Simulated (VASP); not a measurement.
# CeO2 (P-3m1) in VASP: a series of runs

Runs on CeO2. Level: PBEsol. Tasks: single point, relaxation of cell and atoms.

All numbers are computed with VASP 6.6.1; they aren't measurements. Logs are shortened: lines on timing, memory, paths and dates and some standing lists are left out, and cuts for length are marked.

**1. The cell of the first run**

It takes space group P-3m1 (No. 164, trigonal). The conventional cell has a = 3.582 Å, b = 3.582 Å, c = 5.147 Å, α = 90.00°, β = 90.00°, γ = 120.00°. Ce (site symmetry -3m) has 6 O at 2.25 Å within 3.0 Å. O (site symmetry 3m) has 3 Ce at 2.25 Å and 3 O at 2.73 Å within 3.0 Å.

**2. Single point, PBEsol**

The input, INCAR:

```
SYSTEM = CeO2
  PREC = Accurate
  ENCUT = 520
  EDIFF = 1E-7
  ISMEAR = 0
  SIGMA = 0.05
  LREAL = .FALSE.
  LASPH = .TRUE.
  NELM = 60
  ALGO = Normal
  ISIF = 2
  LWAVE = .FALSE.
  LCHARG = .FALSE.
  GGA = PS
  NBANDS = 19
```

The input, KPOINTS:

```
Automatic mesh
0
G
  12 12 8
  0 0 0
```

The input, POSCAR:

```
CeO2
1.0
    3.5821223950      0.0000000000      0.0000000000
   -1.7910611975      3.1022089935      0.0000000000
    0.0000000000      0.0000000000      5.1465076857
Ce O
1 2
Direct
    0.0000000000      0.0000000000      0.0000000000
    0.3333333333      0.6666666667      0.1731550797
    0.6666666667      0.3333333333      0.8268449203
```

Potentials or basis: VASP PAW PBE potentials, release 64 (Ce, O).

Command:

```console
> cat potpaw_PBE.64/Ce/POTCAR potpaw_PBE.64/O/POTCAR > POTCAR
> mpirun -np 1 vasp_std > vasp.out
```

OUTCAR:

```text
SYSTEM = CeO2
   PREC = Accurate
   ENCUT = 520
   EDIFF = 1E-7
   ISMEAR = 0
   LREAL = .FALSE.
   LASPH = .TRUE.
   NELM = 60
   ISIF = 2
   GGA = PS

 ion  position               nearest neighbor table
   1  0.000  0.000  0.000-   2 2.25   3 2.25   2 2.25   3 2.25   3 2.25   2 2.25
   2  0.333  0.667  0.173-   1 2.25   1 2.25   1 2.25
   3  0.667  0.333  0.827-   1 2.25   1 2.25   1 2.25

  LATTYP: Found a hexagonal cell.
 ALAT       =     3.5821223950
 C/A-ratio  =     1.4367202229

  Lattice vectors:

 A1 = (   3.5821223950,   0.0000000000,   0.0000000000)
 A2 = (  -1.7910611975,   3.1022089935,   0.0000000000)
 A3 = (   0.0000000000,   0.0000000000,   5.1465076857)

Analysis of symmetry for initial positions (statically):
=====================================================================
 Subroutine PRICEL returns:
 Original cell was already a primitive cell.

 Routine SETGRP: Setting up the symmetry group for a
 hexagonal supercell.

 Subroutine GETGRP returns: Found 12 space group operations
 (whereof 12 operations were pure point group operations)
 out of a pool of 24 trial point group operations.

The static configuration has the point symmetry D_3d.

Analysis of symmetry for dynamics (positions and initial velocities):
=====================================================================
 Subroutine PRICEL returns:
 Original cell was already a primitive cell.

 Routine SETGRP: Setting up the symmetry group for a
 hexagonal supercell.

 Subroutine GETGRP returns: Found 12 space group operations
 (whereof 12 operations were pure point group operations)
 out of a pool of 24 trial point group operations.

The dynamic configuration has the point symmetry D_3d.

 Subroutine INISYM returns: Found 12 space group operations
 (whereof 12 operations are pure point group operations),
 and found     1 'primitive' translations

----------------------------------------------------------------------------------------

                                     Primitive cell

  volume of cell :      57.1905

  direct lattice vectors                    reciprocal lattice vectors
     3.582122395  0.000000000  0.000000000     0.279164107  0.161175472  0.000000000
    -1.791061197  3.102208994  0.000000000     0.000000000  0.322350945  0.000000000
     0.000000000  0.000000000  5.146507686     0.000000000  0.000000000  0.194306520

  length of vectors
     3.582122395  3.582122395  5.146507686     0.322350945  0.322350945  0.194306520

  position of ions in fractional coordinates (direct lattice)
     0.000000000  0.000000000  0.000000000
     0.333333333  0.666666667  0.173155080
     0.666666667  0.333333333  0.826844920

  ion indices of the primitive-cell ions
   primitive index   ion index
                 1           1
                 2           2
                 3           3

----------------------------------------------------------------------------------------

 KPOINTS: Automatic mesh

Automatic generation of k-mesh.
 Grid dimensions read from file:
 generate k-points for:   12   12    8

 Generating k-lattice:

  Cartesian coordinates                     Fractional coordinates (reciprocal lattice)
     0.023263676  0.013431289  0.000000000     0.083333333  0.000000000  0.000000000
     0.000000000  0.026862579  0.000000000     0.000000000  0.083333333  0.000000000
     0.000000000  0.000000000  0.024288315     0.000000000  0.000000000  0.125000000

  Length of vectors
     0.026862579  0.026862579  0.024288315

  Shift w.r.t. Gamma in fractional coordinates (k-lattice)
     0.000000000  0.000000000  0.000000000

 Subroutine IBZKPT returns following result:
 ===========================================

 Found    131 irreducible k-points:

 Following reciprocal coordinates:
            Coordinates               Weight
  0.000000  0.000000  0.000000      1.000000
  0.083333  0.000000  0.000000      6.000000
  0.166667 -0.000000  0.000000      6.000000
  0.250000 -0.000000  0.000000      6.000000
  0.333333  0.000000  0.000000      6.000000
  0.416667  0.000000  0.000000      6.000000
[... 16 lines left out ...]
  0.166667 -0.000000  0.125000      6.000000
  0.000000  0.166667  0.125000      6.000000
 [... further k-points ...]
   k-points           NKPTS =    131   k-points in BZ     NKDIM =    131   number of bands    NBANDS=     19
   number of dos      NEDOS =    301   number of ions     NIONS =      3
   total plane-waves  NPLWV =  31360
   dimension x,y,z NGX =    28 NGY =   28 NGZ =   40
   dimension x,y,z NGXF=    56 NGYF=   56 NGZF=   80
   ions per type =               1   2
   NGX,Y,Z   is equivalent  to a cutoff of  12.99, 12.99, 12.92 a.u.
   NGXF,Y,Z  is equivalent  to a cutoff of  25.99, 25.99, 25.84 a.u.
 SYSTEM =  CeO2
   PREC   = accura    normal or accurate (medium, high low for compatibility)
   ISTART =      0    job   : 0-new  1-cont  2-samecut
   ICHARG =      2    charge: 1-file 2-atom 10-const
   ISPIN  =      1    spin polarized calculation?
   LNONCOLLINEAR =      F non collinear calculations
   LSORBIT =      F    spin-orbit coupling
   LASPH  =      T    aspherical Exc in radial PAW
   ENCUT  =  520.0 eV  38.22 Ry    6.18 a.u.   6.66  6.66  9.57*2*pi/ulx,y,z
   NELM   =     60;   NELMIN=  2; NELMDL= -5     # of ELM steps
   EDIFF  = 0.1E-06   stopping-criterion for ELM
   LREAL  =      F    real-space projection
   EDIFFG = 0.1E-05   stopping-criterion for IOM
   NSW    =      0    number of steps for IOM
   IBRION =     -1    ionic relax: 0-MD 1-quasi-New 2-CG
   NFREE  =      0    steps in history (QN), initial steepest desc. (CG)
   ISIF   =      2    stress and relaxation
   ISYM   =      2    0-nonsym 1-usesym 2-fastsym
   POTIM  = 0.5000    time-step for ionic-motion
   TEBEG  =    0.0;   TEEND  =   0.0 temperature during run
   PSTRESS=    0.0 pullay stress
   NELECT =      24.0000    total number of electrons
   NUPDOWN=      -1.0000    fix difference up-down
   EMIN   =  10.00;   EMAX   =-10.00  energy-range for DOS
   EFERMI =   0.00;   METHOD = LEGACY
   ISMEAR =     0;   SIGMA  =   0.05  broadening in eV -4-tet -1-fermi 0-gaus
   EFERMI_NEDOS =   21; number of points for ismear=-14 and -15
   IALGO  =     38    algorithm
   IMIX   =      4    mixing-type and parameters
     AMIX     =   0.40;   BMIX     =  1.00
     AMIX_MAG =   1.60;   BMIX_MAG =  1.00
  volume/ion in A,a.u.               =      19.06       128.65
  Fermi-wavevector in a.u.,A,eV,Ry     =   1.225662  2.316164 20.439299  1.502246
  Thomas-Fermi vector in A             =   2.360691
   LORBIT       =      0    0 simple, 1 ext, 2 COOP (PROOUT), +10 PAW based schemes
   GGA     = PS    functional components
   LHFCALC =     F    Hartree Fock is set to
   AEXX    =    0.0000 exact exchange contribution
   IVDW    =     0    specifies the selected vdW correction
   LEPSILON=     F    determine dielectric tensor
   LRPA    =     F    only Hartree local field effects (RPA)
 non-spin polarized calculation
 Gauss-broadening in eV      SIGMA  =   0.05
  energy-cutoff  :      520.00
  volume of cell :       57.19
 maximum number of plane-waves:      1567
 NGX is ok and might be reduce to    28

 number of electron      24.0000002 magnetization

 Free energy of the ion-electron system (eV)
  ---------------------------------------------------
  ext. energy  EPLUGINS =         0.00000000
  ---------------------------------------------------
  free energy    TOTEN  =       -26.59244846 eV

  energy without entropy =      -26.59244846  energy(sigma->0) =      -26.59244846

 E-fermi :   1.4906     XC(G=0):  -9.0733

 val. band max:        1.2116611226   @ k =   0.2500   0.1667   0.5000
 cond. band min:       3.6418162521   @ k =   0.0000   0.0000   0.5000
 fundamental gap:      2.4301551294
 Fermi energy:         1.4905993216

 k-point     1 :       0.0000    0.0000    0.0000
  band No.  band energies     occupation
      1     -30.8326      2.00000
      2     -15.7503      2.00000
      3     -14.1959      2.00000
      4     -12.9177      2.00000
      5     -12.9177      2.00000
      6     -11.0424      2.00000
[... 11 lines left out ...]
     18       4.9314      0.00000
     19       4.9314      0.00000

 k-point     2 :       0.0833    0.0000    0.0000
  band No.  band energies     occupation
      1     -30.8141      2.00000
      2     -15.7056      2.00000
      3     -14.6765      2.00000
      4     -12.9536      2.00000
      5     -12.4518      2.00000
      6     -11.1585      2.00000
[... 11 lines left out ...]
     18       4.8635      0.00000
     19       4.9052      0.00000

 k-point     3 :       0.1667   -0.0000    0.0000
  band No.  band energies     occupation
      1     -30.7630      2.00000
      2     -15.6535      2.00000
      3     -15.3622      2.00000
      4     -13.0494      2.00000
      5     -11.8934      2.00000
      6     -11.3027      2.00000
[... 11 lines left out ...]
     18       4.7267      0.00000
     19       4.8775      0.00000

 k-point     4 :       0.2500   -0.0000    0.0000
  band No.  band energies     occupation
      1     -30.6915      2.00000
      2     -16.2295      2.00000
      3     -15.2706      2.00000
      4     -13.1752      2.00000
      5     -12.1751      2.00000
      6     -10.8066      2.00000
[... 11 lines left out ...]
     18       4.6359      0.00000
     19       4.8453      0.00000

 k-point     5 :       0.3333    0.0000    0.0000
  band No.  band energies     occupation
      1     -30.6183      2.00000
      2     -16.7931      2.00000
      3     -14.9644      2.00000
      4     -13.2957      2.00000
      5     -12.6964      2.00000
      6     -10.2727      2.00000
[... 11 lines left out ...]
     18       4.6256      0.00000
     19       4.8242      0.00000
[... 334 lines left out ...]
      2     -15.7111      2.00000
      3     -14.6730      2.00000
      4     -12.9535      2.00000
      5     -12.4507      2.00000
      6     -11.1591      2.00000
[... 11 lines left out ...]
     18       4.8598      0.00000
     19       4.8947      0.00000

 k-point    22 :       0.0000    0.0833    0.1250
  band No.  band energies     occupation
      1     -30.8141      2.00000
      2     -15.7105      2.00000
      3     -14.6741      2.00000
      4     -12.9535      2.00000
      5     -12.4501      2.00000
      6     -11.1589      2.00000
[... 11 lines left out ...]
     18       4.8655      0.00000
     19       4.8940      0.00000

 k-point    23 :       0.1667   -0.0000    0.1250
  band No.  band energies     occupation
      1     -30.7629      2.00000
      2     -15.6620      2.00000
      3     -15.3551      2.00000
      4     -13.0493      2.00000
      5     -11.8930      2.00000
      6     -11.3036      2.00000
[... 11 lines left out ...]
     18       4.7217      0.00000
     19       4.8675      0.00000

 k-point    24 :       0.0000    0.1667    0.1250
  band No.  band energies     occupation
      1     -30.7629      2.00000
      2     -15.6507      2.00000
      3     -15.3686      2.00000
      4     -13.0492      2.00000
      5     -11.8912      2.00000
      6     -11.3015      2.00000
[... 11 lines left out ...]
     18       4.7305      0.00000
     19       4.8761      0.00000

 [... further k-points ...]
[... 5 lines left out ...]
  --------------------------------------------------------------------------------------
  -------------------------------------------------------------------------------------
  Total        0.0285396      0.0285396     -0.0414892      0.0000000      0.0000000      0.0000000
  in kB        0.7995285      0.7995285     -1.1623080      0.0000000      0.0000000      0.0000000
  external PRESSURE =       0.1455830 kB  Pullay stress =       0.0000000 kB

 VOLUME and BASIS-vectors are now :
 -----------------------------------------------------------------------------
  energy-cutoff  :      520.00
  volume of cell :       57.19
      direct lattice vectors                 reciprocal lattice vectors
     3.582122395  0.000000000  0.000000000     0.279164107  0.161175472  0.000000000
    -1.791061197  3.102208994  0.000000000     0.000000000  0.322350945  0.000000000
     0.000000000  0.000000000  5.146507686     0.000000000  0.000000000  0.194306520

 POSITION                                       TOTAL-FORCE (eV/Angst)
 -----------------------------------------------------------------------------------
      0.00000      0.00000      0.00000         0.000000      0.000000      0.000000
     -0.00000      2.06814      0.89114         0.000000     -0.000000      0.011368
      1.79106      1.03407      4.25536        -0.000000      0.000000     -0.011368
 -----------------------------------------------------------------------------------
    total drift:                                0.000000     -0.000000      0.000000

  FREE ENERGIE OF THE ION-ELECTRON SYSTEM (eV)
  ---------------------------------------------------
  free  energy   TOTEN  =       -26.5924484559 eV

  energy  without entropy=      -26.5924484559  energy(sigma->0) =      -26.59244846
```

Wall time 2 min (1 thread of Intel Xeon Platinum 8488C (Sapphire Rapids), shared host); peak memory 0.31 GiB.

What came out:

```
Free energy            : -26.5924 eV
Pressure               : 0.0 GPa
Largest force          : 0.011 eV/Å
Band gap on the k mesh : 2.43 eV (least direct gap 2.60 eV)
```

Forces on the atoms (eV/Å):
```
Ce   0.000  0.000  0.000
O    0.000  0.000  0.011
O    0.000  0.000 -0.011
```

Stress tensor (GPa, compression positive):
```
 0.08  0.00  0.00
 0.00  0.08  0.00
 0.00  0.00 -0.12
```

Caveat: the PAW data sets were made with another functional, which shifts forces and pressure a little; spin-orbit coupling is left out, which moves the levels of the heavy elements.

**3. Relaxation of cell and atoms, PBEsol**

This run uses another cell than the first one, of 15.75 Å³/atom.

The input, INCAR:

```
SYSTEM = CeO2
PREC = Accurate ; ENCUT = 600
EDIFF = 1E-6 ; ISMEAR = 0
SIGMA = 0.05 ; LREAL = .False.
LASPH = .True. ; NELM = 60
ALGO = Normal ; ISIF = 3
LWAVE = .False. ; LCHARG = .False.
GGA = PS ; IBRION = 2
NSW = 80 ; EDIFFG = -0.01
```

The input, KPOINTS:

```
Automatic mesh
0
Gamma
  12 12 8
  0 0 0
```

The input, POSCAR:

```
CeO2
1.0
    3.2341347481      0.0000000000      0.0000000000
   -1.6170673741      2.8008428512      0.0000000000
    0.0000000000      0.0000000000      5.2173305843
Ce O
1 2
Direct
    0.0000000000      0.0000000000      0.0000000000
    0.3333333333      0.6666666667      0.2520000000
    0.6666666667      0.3333333333      0.7480000000
```

Potentials or basis: VASP PAW PBE potentials, release 64 (Ce, O).

Command:

```console
> cat potpaw_PBE.64/Ce/POTCAR potpaw_PBE.64/O/POTCAR > POTCAR
> mpirun -np 1 vasp_std > vasp.out
```

It took 36 min on 1 thread of Intel Xeon Platinum 8488C (Sapphire Rapids), shared host; peak memory 0.29 GiB.

Results (log left out):

```
Free energy                           : -26.5836 eV
Relaxed volume                        : 18.17 Å³/atom
Relaxed cell                          : a = 3.582 Å, b = 3.582 Å, c = 4.906 Å, α = 90.00°, β = 90.00°, γ = 120.00°
Space group after relaxing (to 0.1 Å) : P-3m1 (No. 164)
Energy gained by relaxing             : 639.4 meV/atom
Ionic steps                           : 35
Pressure after relaxing               : 0.0 GPa
Band gap on the k mesh                : 2.40 eV (least direct gap 2.57 eV)
```

The path:
```csv
step,energy change (eV),largest force (eV/Å),pressure (GPa),volume (Å³)
1,0.0000,2.6653,7.39,47.26
2,-1.6206,1.7520,-8.74,51.60
3,-1.6452,1.6219,-10.11,51.95
4,-1.7645,0.8789,12.39,45.30
5,-1.8841,0.2587,1.30,47.95
6,-1.8842,0.2175,1.69,47.85
7,-1.8936,0.1131,0.03,48.43
8,-1.8936,0.1093,-0.02,48.45
9,-1.8967,0.0272,0.60,48.58
10,-1.8984,0.1061,1.61,48.78
11,-1.8995,0.1081,1.48,48.92
12,-1.9024,0.1124,1.13,49.36
13,-1.9063,0.1200,0.47,50.24
14,-1.9072,0.1410,-0.67,52.02
15,-1.9103,0.1521,-0.37,52.48
16,-1.9143,0.1921,0.57,53.73
17,-1.9144,0.2029,0.85,54.08
18,-1.9173,0.0793,-0.06,54.92
19,-1.9175,0.0241,-0.47,55.29
20,-1.9175,0.0347,-0.39,55.22
21,-1.9181,0.0175,-0.11,55.31
22,-1.9182,0.0127,-0.01,55.33
23,-1.9181,0.0060,0.12,55.36
24,-1.9182,0.0123,0.00,55.34
25,-1.9182,0.0124,-0.01,55.33
26,-1.9182,0.0136,-0.04,55.33
27,-1.9182,0.0145,-0.01,55.30
28,-1.9182,0.0140,0.01,55.26
29,-1.9182,0.0156,0.04,55.18
30,-1.9183,0.0171,0.10,55.01
31,-1.9182,0.0222,0.22,54.67
32,-1.9183,0.0215,0.18,54.67
33,-1.9183,0.0188,0.16,54.64
34,-1.9183,0.0121,0.10,54.60
35,-1.9183,0.0013,-0.01,54.51
```

Final structure:
```cif
data_structure
_symmetry_space_group_name_H-M 'P 1'
_symmetry_Int_Tables_number 1
_cell_length_a 3.5818
_cell_length_b 3.5818
_cell_length_c 4.9058
_cell_angle_alpha 90.000
_cell_angle_beta 90.000
_cell_angle_gamma 120.000
_cell_volume 54.51
loop_
_atom_site_label
_atom_site_type_symbol
_atom_site_fract_x
_atom_site_fract_y
_atom_site_fract_z
_atom_site_occupancy
Ce1 Ce 0.00000 0.00000 0.00000 1
O1 O 0.33333 0.66667 0.18182 1
O2 O 0.66667 0.33333 0.81818 1
```

Levels at points of the mesh, in eV from the valence-band top:
```
           k point  band 8  band 9  band 10  band 11  band 12  band 13  band 14  band 15  band 16
(0.00, 0.00, 0.00)   -3.09   -2.37    -0.57    -0.35    -0.35     2.46     2.64     2.64     2.98
(0.50, 0.00, 0.00)   -1.76   -0.70    -0.54    -0.15    -0.15     2.54     2.58     2.69     2.70
(0.00, 0.00, 0.50)   -3.07   -1.76    -1.22    -0.39    -0.39     2.40     2.65     2.65     2.98
(0.50, 0.00, 0.50)   -1.84   -0.41    -0.28    -0.27    -0.09     2.55     2.58     2.67     2.70
```

Caveat: the volume moved by over 15 % at a fixed basis, so the end points are rough; the PAW data sets were made with another functional, which shifts forces and pressure a little; spin-orbit coupling is left out, which moves the levels of the heavy elements.
